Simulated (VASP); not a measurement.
Write the native input for VASP 6.6.1 that does the following.

- Task: single point
- Functional: PBE
- Potentials or basis: VASP PAW PBE potentials, release 64 (Cd, H)
- Cutoff: 500 eV
- k mesh: 10 × 10 × 8
- Occupations: gaussian, width 0.1 eV
- Spin: no spin polarisation
- Dipole correction: no
- Further INCAR settings: ALGO = Normal; EDIFF = 1e-06; NBANDS = 18

The structure of CdH6 lies in POSCAR:

```
CdH6
1.0
    3.5248097253      0.0000000000      0.0000000000
    0.0000000000      3.5248097253      0.0000000000
    0.0000000000      0.0000000000      5.5841040745
Cd H
1 6
Direct
    0.0000000000      0.0000000000      0.5000000000
    0.1797514276      0.1797514276      0.0000000000
    0.8202485724      0.8202485724      0.0000000000
    0.8202485724      0.1797514276      0.0000000000
    0.1797514276      0.8202485724      0.0000000000
    0.5000000000      0.0000000000      0.5000000000
    0.0000000000      0.5000000000      0.5000000000
```

The input as run:

INCAR

```
PREC = Accurate
ENCUT = 500
EDIFF = 1E-6
ISMEAR = 0
SIGMA = 0.1
LREAL = False
LASPH = True
NELM = 120
ALGO = Normal
ISIF = 2
LWAVE = False
LCHARG = True
GGA = PE
LELF = True
LVHAR = True
NBANDS = 18
GGA_COMPAT = False
```

KPOINTS

```
Automatic mesh
0
Gamma
  10 10 8
```

Potentials or basis: VASP PAW PBE potentials, release 64 (Cd, H).

Command:

```console
$ cat potpaw_PBE.64/Cd/POTCAR potpaw_PBE.64/H/POTCAR > POTCAR
$ mpirun -np 1 vasp_std > vasp.out
```

Results of the run:

| Item | Value |
| --- | --- |
| Pressure | 0.2 GPa |
| Largest force | 0.005 eV/Å |
| Band gap on the k mesh | zero (bands 9 and 10 overlap by 2.65 eV) |

Wall time 96 s on 1 thread of Intel Xeon 8481C, with other jobs on the host, peak memory 0.25 GiB.
